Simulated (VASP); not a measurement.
CdS: single point with r2SCAN

The system is CdS.

```
Cd S
1.0
     4.28954    0.00000    0.00000
    -2.14477    3.60665    0.00000
     0.00000    0.00000    6.76601
Cd S
2 2
Direct
  0.33324 0.66647 0.99738
  0.66676 0.33353 0.49738
  0.32906 0.65812 0.37762
  0.67094 0.34188 0.87762
```

This cell differs from its parent crystal: uniaxial x strain +3.0%.

| Item | Value |
| --- | --- |
| Program | VASP 6.6.1 |
| Task | single point |
| Functional | r2SCAN |
| Potentials or basis | VASP PAW PBE potentials, release 64 (Cd, S) |
| Cutoff | 520 eV |
| k mesh | 12 × 12 × 4 |
| Occupations | gaussian, width 0.01 eV |
| Spin | no spin polarisation |

```
Pressure               : -1.4 GPa
Band gap on the k mesh : 1.53 eV
```

Forces on the atoms (eV/Å):
```
Cd   0.000  0.001 -0.003
Cd   0.000 -0.001 -0.003
S    0.000 -0.001  0.003
S    0.000  0.001  0.003
```

Stress tensor (GPa, compression positive):
```
-2.18  0.00  0.00
 0.00 -1.19  0.00
 0.00  0.00 -0.95
```

Levels at points of the mesh, in eV from the valence-band top:
```csv
k point,band 15,band 16,band 17,band 18,band 19,band 20,band 21,band 22
"(0.00, 0.00, 0.00)",-0.69,-0.09,-0.03,0.00,1.53,3.03,6.78,7.04
"(0.50, 0.00, 0.00)",-2.48,-1.75,-1.22,-0.70,4.14,4.25,5.53,6.69
"(0.00, 0.50, 0.00)",-2.47,-1.93,-1.15,-0.83,3.91,3.94,5.37,6.91
"(0.00, 0.00, 0.50)",-0.48,-0.48,-0.35,-0.35,3.13,3.13,6.58,6.58
"(0.50, 0.00, 0.50)",-1.26,-1.26,-1.20,-1.20,3.88,3.88,5.77,5.77
"(0.00, 0.50, 0.50)",-1.41,-1.41,-1.21,-1.21,3.79,3.79,5.68,5.68
```

It took 12 min on 1 thread of AMD EPYC 9R45 (Zen 5), on a shared host, peak memory 0.39 GiB.

Caveat: the cell differs from its parent crystal (uniaxial x strain +3.0%); the PAW data sets were made with another functional, which shifts forces and pressure a little. A k mesh can miss the band edges.
